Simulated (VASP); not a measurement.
Crystal: Ni.

```xyz
1
Lattice="2.3293 0.0000 0.0000 0.0000 2.3293 0.0000 0.0000 0.0000 2.3293" Properties=species:S:1:pos:R:3 pbc="T T T"
Ni    0.0000    0.0000    0.0000
```

This isn't the form of Ni at room conditions, which is fcc.

Base run:

* Program: VASP 6.6.1
* Functional: PBE
* Potentials or basis: VASP PAW PBE potentials, release 64 (Ni)
* Cutoff: 520 eV
* k mesh: 16 × 16 × 16
* Occupations: fermi-dirac, width 0.05 eV
* Spin: collinear spin, ferromagnetic start
* Starting moments: [1.5] μB

Its results: pressure -0.2 GPa.

Problem. The run is repeated on the same cell with these changes: spin from collinear spin, ferromagnetic start to no spin polarisation; further incar settings from ALGO = Normal; EDIFF = 1e-06; NBANDS = 15 to ALGO = Normal; EDIFF = 1e-06; NBANDS = 11. What comes out?

Solution. Pressure -1.0 GPa.

Time and hardware: of two timed runs behind this (PBE single point), the shorter needed 24 s of wall time and the longer 60 s, on one MPI rank of Intel Xeon 8259CL. Launch command: `mpirun -np 1 vasp_std > vasp.out`. The hosts were shared, so the times are rough.
